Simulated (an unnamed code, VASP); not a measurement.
## Two plane-wave programs on TaN

```xyz
2
Lattice="2.9051 0.0000 0.0000 -1.4525 2.5159 0.0000 0.0000 0.0000 2.8555" Properties=species:S:1:pos:R:3 pbc="T T T"
Ta    0.0000    1.6772    1.4278
N     0.0000    0.0000    0.0000
```

Alike in both runs: functional LDA; k mesh 6 × 6 × 8; occupations gaussian, width 0.1 eV; no spin polarisation.

The unnamed code relaxed the structure, and its values are those at the end. VASP's run is a single point on that final structure, the one shown.

|  | VASP | unnamed code |
| --- | --- | --- |
| version | VASP 6.6.1 | unnamed code |
| potentials or method | VASP PAW LDA potentials, release 64 (Ta_pv, N) | scalar-relativistic, plane waves, PAW |
| plane-wave cutoff (eV) | 600 | 420 |
| valence electrons in the cell | 16 | 18 |

VASP gave:

- gap on the k mesh at the Fermi level (eV): none
- pressure (GPa): 1.8

Q: What did the unnamed code give for the same quantities?

A: gap on the k mesh at the Fermi level (eV): none; pressure (GPa): -0.2.

LDA's correlation is that of Perdew and Zunger in VASP and of Perdew and Wang (1992) in the unnamed code. A gap of «none» marks a metal or a gap that the smearing closes. VASP's potentials hold 16 valence electrons a cell and the unnamed code's 18, so a difference there can come from the potentials and not from the codes.

The k mesh is coarse, so the values compare programs but aren't converged. Neither program's run includes spin-orbit coupling.

Cost of the runs:

|  | unnamed code | VASP |
| --- | --- | --- |
| wall time | 5.1 s | not given |
| run on | 1 thread | 1 core |
| processor | Arm Neoverse V2 | Intel Xeon 8259CL |
| launch command | `dft run input.yaml --threads 1 --pin off --max-ram 3072MiB --backend cpu --events-out ev --progress --plain --runs-dir out` | `mpirun -np 1 vasp_std > vasp.out` |

Each run was timed once on a shared host, so it is rough. The unnamed code's time covers its whole relaxation, of 5 steps. The unnamed code was a development build.
